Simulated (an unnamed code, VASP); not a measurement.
MoS2: VASP beside the unnamed code

File INCAR:

```
SYSTEM = MoS2
ALGO = Normal
EDIFF = 1E-6
EDIFFG = -0.008
ENCUT = 520
GGA = PS
IBRION = 2
ISIF = 2
ISMEAR = 0
LASPH = .True.
LCHARG = .False.
LREAL = .False.
LWAVE = .False.
NELM = 100
NSW = 60
PREC = Accurate
SIGMA = 0.02
```

KPOINTS

```
k-points
0
Gamma
  12 12 2
  0 0 0
```

File POSCAR:

```
MoS2
1.0
    3.1413882571      0.0000000000      0.0000000000
   -1.5706941286      2.7205220338      0.0000000000
    0.0000000000      0.0000000000     13.0884922268
Mo S
2 4
Direct
    0.6666666667      0.3333333333      0.2500000000
    0.3333333333      0.6666666667      0.7500000000
    0.6666666667      0.3333333333      0.6285143205
    0.3333333333      0.6666666667      0.3714856795
    0.6666666667      0.3333333333      0.8714856795
    0.3333333333      0.6666666667      0.1285143205
```

Input for the unnamed code:

```yaml
crystal:
  lattice:
    - [3.1413882571, 0.0, 0.0]
    - [-1.5706941286, 2.7205220338, 0.0]
    - [0.0, 0.0, 13.0884922268]
  atoms:
    - { symbol: Mo, position: [0.6666666667, 0.3333333333, 0.25] }
    - { symbol: Mo, position: [0.3333333333, 0.6666666667, 0.75] }
    - { symbol: S, position: [0.6666666667, 0.3333333333, 0.6285143205] }
    - { symbol: S, position: [0.3333333333, 0.6666666667, 0.3714856795] }
    - { symbol: S, position: [0.6666666667, 0.3333333333, 0.8714856795] }
    - { symbol: S, position: [0.3333333333, 0.6666666667, 0.1285143205] }
basis:
  ecutwfc: 420
kpoints:
  mp_grid: { grid: [12, 12, 2] }
hamiltonian:
  xc: pbesol
scf:
  occupations: { method: gaussian, width: 0.02 }
output:
  forces: true
  stress: true
  eigenvalues: true
relax:
  adjacent_minimum: "off"
  f_tol: 0.008
  max_steps: 40
```

Change from the starting cell: strain along c alone, the other axes held, atoms relaxed: +4.0 %.

Alike in both runs: task relaxation of the atoms; functional PBEsol; k mesh 12 × 12 × 2; occupations gaussian, width 0.02 eV; no spin polarisation.

```csv
,VASP,unnamed code
version,VASP 6.6.1,unnamed code
potentials or method,"VASP PAW PBE potentials, release 64 (Mo_sv, S)","scalar-relativistic, plane waves, PAW"
plane-wave cutoff (eV),520,420
valence electrons in the cell,52,52
```

VASP gave:

| Item | Value |
| --- | --- |
| gap on the k mesh at the Fermi level, each at its own relaxed structure (eV) | 1.20 |

Problem. Estimate the unnamed code's values.

Solution. gap on the k mesh at the Fermi level, each at its own relaxed structure (eV): 1.19.

VASP's potentials were made for PBE, not for PBEsol. The unnamed code's warnings: stress scf threshold loose.

How long it took:

|  | VASP | unnamed code |
| --- | --- | --- |
| wall time | not given | 21 s |
| run on | 1 core | 1 thread |
| processor | virtual AMD Turin | virtual AMD Turin (Zen 5) |
| launch command | `mpirun -np 1 vasp_std > vasp.out` | `dft run input.yaml --threads 1 --pin off --max-ram 2560MiB --backend cpu --events-out ev --progress --plain --runs-dir out` |

Each run was timed once on a shared host, so it is rough. The unnamed code's time covers its whole relaxation, of 4 steps. The unnamed code was a development build.
